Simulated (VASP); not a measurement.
# KCl (Pm-3m) in VASP: a series of runs, part 2 of 2

VASP 6.6.1.

### 4 Single point, r2SCAN+D4

Contents of POSCAR:

```
KCl
1.0
    3.7708086043      0.0000000000      0.0000000000
    0.0000000000      3.7708086043      0.0000000000
    0.0000000000      0.0000000000      3.7708086043
K Cl
1 1
Direct
    0.0000000000      0.0000000000      0.0000000000
    0.5000000000      0.5000000000      0.5000000000
```

Contents of INCAR.step1:

```
SYSTEM = KCl
PREC     = Accurate       ! precision mode
ENCUT    = 550            ! plane-wave cutoff, eV
ISMEAR   = 0              ! smearing method
SIGMA    = 0.01           ! smearing width, eV
LREAL    = .False.        ! projectors in reciprocal space
LASPH    = .True.         ! aspherical terms in the spheres
NELM     = 120            ! most SCF steps
NBANDS   = 15             ! bands
GGA      = PE             ! functional
ALGO     = Normal         ! electronic algorithm
EDIFF    = 1E-5           ! SCF threshold, eV
LWAVE    = .True.         ! write WAVECAR
LCHARG   = .False.        ! write CHGCAR
GGA_COMPAT= .False.
```

Contents of INCAR.step2:

```
SYSTEM = KCl
PREC     = Accurate       ! precision mode
ENCUT    = 550            ! plane-wave cutoff, eV
EDIFF    = 1E-6           ! SCF threshold, eV
ISMEAR   = 0              ! smearing method
SIGMA    = 0.01           ! smearing width, eV
LREAL    = .False.        ! projectors in reciprocal space
LASPH    = .True.         ! aspherical terms in the spheres
NELM     = 120            ! most SCF steps
ALGO     = Normal         ! electronic algorithm
ISIF     = 2              ! what is computed and relaxed
LWAVE    = .False.        ! write WAVECAR
LCHARG   = .True.         ! write CHGCAR
METAGGA  = R2SCAN         ! meta-GGA
LMIXTAU  = .True.       
IVDW     = 13             ! dispersion correction
VDW_S6   = 1.0          
VDW_S8   = 0.6018749    
VDW_A1   = 0.51559235   
VDW_A2   = 5.77342911   
LELF     = .True.         ! ELF
LVHAR    = .True.       
NBANDS   = 15             ! bands
ISTART   = 1            
GGA_COMPAT= .False.
```

Contents of KPOINTS:

```
regular mesh
0
Gamma
  6 6 6
  0 0 0
```

Potentials or basis: VASP PAW PBE potentials, release 64 (K_sv, Cl).

Run with:

```
> cat potpaw_PBE.64/K_sv/POTCAR potpaw_PBE.64/Cl/POTCAR > POTCAR
> cp INCAR.step1 INCAR
> mpirun -np 1 vasp_std > vasp.out
> cp INCAR.step2 INCAR
> mpirun -np 1 vasp_std > vasp.out
```

OUTCAR:

```text
SYSTEM = KCl
   PREC = Accurate
   ENCUT = 550
   EDIFF = 1E-6
   ISMEAR = 0
   LREAL = .False.
   LASPH = .True.
   NELM = 120
   ISIF = 2
   METAGGA = R2SCAN
   IVDW = 13
   ISTART = 1

 ion  position               nearest neighbor table
   1  0.000  0.000  0.000-
   2  0.500  0.500  0.500-

  LATTYP: Found a simple cubic cell.
 ALAT       =     3.7708086043

  Lattice vectors:

 A1 = (   3.7708086043,   0.0000000000,   0.0000000000)
 A2 = (   0.0000000000,   3.7708086043,   0.0000000000)
 A3 = (   0.0000000000,   0.0000000000,   3.7708086043)

Analysis of symmetry for initial positions (statically):
=====================================================================
 Subroutine PRICEL returns:
 Original cell was already a primitive cell.

 Routine SETGRP: Setting up the symmetry group for a
 simple cubic supercell.

 Subroutine GETGRP returns: Found 48 space group operations
 (whereof 48 operations were pure point group operations)
 out of a pool of 48 trial point group operations.

The static configuration has the point symmetry O_h .

Analysis of symmetry for dynamics (positions and initial velocities):
=====================================================================
 Subroutine PRICEL returns:
 Original cell was already a primitive cell.

 Routine SETGRP: Setting up the symmetry group for a
 simple cubic supercell.

 Subroutine GETGRP returns: Found 48 space group operations
 (whereof 48 operations were pure point group operations)
 out of a pool of 48 trial point group operations.

The dynamic configuration has the point symmetry O_h .

 Subroutine INISYM returns: Found 48 space group operations
 (whereof 48 operations are pure point group operations),
 and found     1 'primitive' translations

----------------------------------------------------------------------------------------

                                     Primitive cell

  volume of cell :      53.6171

  direct lattice vectors                    reciprocal lattice vectors
     3.770808604  0.000000000  0.000000000     0.265195109  0.000000000  0.000000000
     0.000000000  3.770808604  0.000000000     0.000000000  0.265195109  0.000000000
     0.000000000  0.000000000  3.770808604     0.000000000  0.000000000  0.265195109

  length of vectors
     3.770808604  3.770808604  3.770808604     0.265195109  0.265195109  0.265195109

  position of ions in fractional coordinates (direct lattice)
     0.000000000  0.000000000  0.000000000
     0.500000000  0.500000000  0.500000000

  ion indices of the primitive-cell ions
   primitive index   ion index
                 1           1
                 2           2

----------------------------------------------------------------------------------------

 KPOINTS: regular mesh

Automatic generation of k-mesh.
 Grid dimensions read from file:
 generate k-points for:    6    6    6

 Generating k-lattice:

  Cartesian coordinates                     Fractional coordinates (reciprocal lattice)
     0.044199185  0.000000000  0.000000000     0.166666667  0.000000000  0.000000000
     0.000000000  0.044199185  0.000000000     0.000000000  0.166666667  0.000000000
     0.000000000  0.000000000  0.044199185     0.000000000  0.000000000  0.166666667

  Length of vectors
     0.044199185  0.044199185  0.044199185

  Shift w.r.t. Gamma in fractional coordinates (k-lattice)
[... 31 lines left out ...]
   total plane-waves  NPLWV =  27000
   dimension x,y,z NGX =    30 NGY =   30 NGZ =   30
   dimension x,y,z NGXF=    60 NGYF=   60 NGZF=   60
   ions per type =               1   1
   NGX,Y,Z   is equivalent  to a cutoff of  13.23, 13.23, 13.23 a.u.
   NGXF,Y,Z  is equivalent  to a cutoff of  26.45, 26.45, 26.45 a.u.
 SYSTEM =  KCl
   PREC   = accura    normal or accurate (medium, high low for compatibility)
   ISTART =      1    job   : 0-new  1-cont  2-samecut
   ICHARG =      0    charge: 1-file 2-atom 10-const
   ISPIN  =      1    spin polarized calculation?
   LNONCOLLINEAR =      F non collinear calculations
   LSORBIT =      F    spin-orbit coupling
   LASPH  =      T    aspherical Exc in radial PAW
   ENCUT  =  550.0 eV  40.42 Ry    6.36 a.u.   7.21  7.21  7.21*2*pi/ulx,y,z
   NELM   =    120;   NELMIN=  2; NELMDL=  0     # of ELM steps
   EDIFF  = 0.1E-05   stopping-criterion for ELM
   LREAL  =      F    real-space projection
   EDIFFG = 0.1E-04   stopping-criterion for IOM
   NSW    =      0    number of steps for IOM
   IBRION =     -1    ionic relax: 0-MD 1-quasi-New 2-CG
   NFREE  =      0    steps in history (QN), initial steepest desc. (CG)
   ISIF   =      2    stress and relaxation
   ISYM   =      2    0-nonsym 1-usesym 2-fastsym
   POTIM  = 0.5000    time-step for ionic-motion
   TEBEG  =    0.0;   TEEND  =   0.0 temperature during run
   PSTRESS=    0.0 pullay stress
   NELECT =      16.0000    total number of electrons
   NUPDOWN=      -1.0000    fix difference up-down
   EMIN   =  10.00;   EMAX   =-10.00  energy-range for DOS
   EFERMI =   0.00;   METHOD = LEGACY
   ISMEAR =     0;   SIGMA  =   0.01  broadening in eV -4-tet -1-fermi 0-gaus
   EFERMI_NEDOS =   21; number of points for ismear=-14 and -15
   IALGO  =     38    algorithm
   IMIX   =      4    mixing-type and parameters
     AMIX     =   0.40;   BMIX     =  1.00
     AMIX_MAG =   1.60;   BMIX_MAG =  1.00
  volume/ion in A,a.u.               =      26.81       180.91
  Fermi-wavevector in a.u.,A,eV,Ry     =   1.093991  2.067343 16.283668  1.196816
  Thomas-Fermi vector in A             =   2.230287
   LORBIT       =      0    0 simple, 1 ext, 2 COOP (PROOUT), +10 PAW based schemes
   METAGGA = R2SCAN    functional components
   LHFCALC =     F    Hartree Fock is set to
   AEXX    =    0.0000 exact exchange contribution
   IVDW    =    13    specifies the selected vdW correction
   LEPSILON=     F    determine dielectric tensor
   LRPA    =     F    only Hartree local field effects (RPA)
 non-spin polarized calculation
 Gauss-broadening in eV      SIGMA  =   0.01
  energy-cutoff  :      550.00
  volume of cell :       53.62
 maximum number of plane-waves:      1596
 NGX is ok and might be reduce to    30

 number of electron      15.9999999 magnetization

 Free energy of the ion-electron system (eV)
  ---------------------------------------------------
  ext. energy  EPLUGINS =         0.00000000
  ---------------------------------------------------
  free energy    TOTEN  =       -16.40813293 eV

  energy without entropy =      -16.40813293  energy(sigma->0) =      -16.40813293

 E-fermi :  -0.9025     XC(G=0):  -8.7352

 val. band max:       -0.9580567287   @ k =   0.5000   0.5000   0.0000
 cond. band min:       4.8510085752   @ k =   0.0000   0.0000   0.0000
 fundamental gap:      5.8090653039
 Fermi energy:        -0.9025060561

 k-point     1 :       0.0000    0.0000    0.0000
  band No.  band energies     occupation
      1     -30.0432      2.00000
      2     -14.1923      2.00000
      3     -12.6521      2.00000
      4     -12.6521      2.00000
      5     -12.6521      2.00000
      6      -1.1741      2.00000
      7      -1.1741      2.00000
      8      -1.1741      2.00000
      9       4.8510      0.00000
     10       6.1343      0.00000
     11       6.1343      0.00000
     12      10.6454      0.00000
     13      10.6454      0.00000
     14      10.6454      0.00000
[... 329 lines left out ...]
      2     -13.7184      2.00000
      3     -12.8447      2.00000
      4     -12.8447      2.00000
      5     -12.8447      2.00000
      6      -2.4123      2.00000
      7      -2.4123      2.00000
      8      -2.4123      2.00000
      9       8.7133      0.00000
     10       8.7133      0.00000
     11       8.7133      0.00000
     12      10.0055      0.00000
     13      10.0055      0.00000
     14      10.0055      0.00000
     15      12.3400      0.00000

------------------------ aborting loop because EDIFF is reached ----------------------------------------

  DFT-D4 for vdW energy calculation

  Edisp (eV):   -0.09409

  FORCE on cell =-STRESS in cart. coord.  units (eV):
  Direction    XX          YY          ZZ          XY          YZ          ZX
  --------------------------------------------------------------------------------------
  -------------------------------------------------------------------------------------
  Total      -0.10001    -0.10001    -0.10001     0.00000     0.00000    -0.00000
  in kB      -2.98844    -2.98844    -2.98844     0.00000     0.00000    -0.00000
  external pressure =       -2.99 kB  Pullay stress =        0.00 kB

 VOLUME and BASIS-vectors are now :
 -----------------------------------------------------------------------------
  energy-cutoff  :      550.00
  volume of cell :       53.62
      direct lattice vectors                 reciprocal lattice vectors
     3.770808604  0.000000000  0.000000000     0.265195109  0.000000000  0.000000000
     0.000000000  3.770808604  0.000000000     0.000000000  0.265195109  0.000000000
     0.000000000  0.000000000  3.770808604     0.000000000  0.000000000  0.265195109

 POSITION                                       TOTAL-FORCE (eV/Angst)
 -----------------------------------------------------------------------------------
      0.00000      0.00000      0.00000         0.000000      0.000000      0.000000
      1.88540      1.88540      1.88540         0.000000      0.000000      0.000000
 -----------------------------------------------------------------------------------
    total drift:                                0.000000      0.000000     -0.000000

  FREE ENERGIE OF THE ION-ELECTRON SYSTEM (eV)
  ---------------------------------------------------
  free  energy   TOTEN  =       -16.5022252885 eV

  energy  without entropy=      -16.5022252885  energy(sigma->0) =      -16.50222529
```

It took 68 s on 1 thread of AMD EPYC 7R13 (Zen 3), shared host; peak memory 0.15 GiB.

What came out:

```
Free energy                : -16.5022 eV
Pressure                   : -0.3 GPa
Band gap on the k mesh     : 5.81 eV (least direct gap 6.03 eV)
Dispersion energy per atom : -0.047 eV
```

Levels at points of the mesh, in eV from the valence-band top:
```csv
k point,band 4,band 5,band 6,band 7,band 8,band 9,band 10,band 11,band 12,band 13
"(0.00, 0.00, 0.00)",-11.69,-11.69,-0.22,-0.22,-0.22,5.81,7.09,7.09,11.60,11.60
"(0.50, 0.00, 0.00)",-11.66,-11.56,-1.90,-0.23,-0.23,8.56,8.74,9.32,10.84,11.52
"(0.50, 0.50, 0.00)",-11.95,-11.63,-1.30,-1.30,0.00,6.86,8.09,9.73,9.73,12.69
"(0.50, 0.50, 0.50)",-11.89,-11.89,-1.45,-1.45,-1.45,9.67,9.67,9.67,10.96,10.96
```

Caveat: the PAW data sets were made with another functional, which shifts forces and pressure a little.

### 5 The runs side by side

```tsv
level	smearing	gap on the mesh (eV)	pressure (GPa)
r2SCAN	fermi-dirac 0.5 eV	5.81	0.0
r2SCAN	fermi-dirac 0.2 eV	5.81	0.0
r2SCAN+D4	gaussian 0.01 eV	5.81	-0.3
```

Alike in all rows: task single point; potentials or basis VASP PAW PBE potentials, release 64 (K_sv, Cl); no spin polarisation; cell as given; k mesh 6 × 6 × 6; cutoff (eV) 550.

The pressure there spans -0.3 GPa (r2SCAN+D4) to 0.0 GPa (r2SCAN); a positive pressure means that this level wants a larger cell, a negative one a smaller.

Caveats: the PAW data sets were made with another functional, which shifts forces and pressure a little; so wide a smearing shifts energies and pressures (at least some runs).

Total energies depend on the potentials used, so only differences within one code and one set of settings carry meaning.
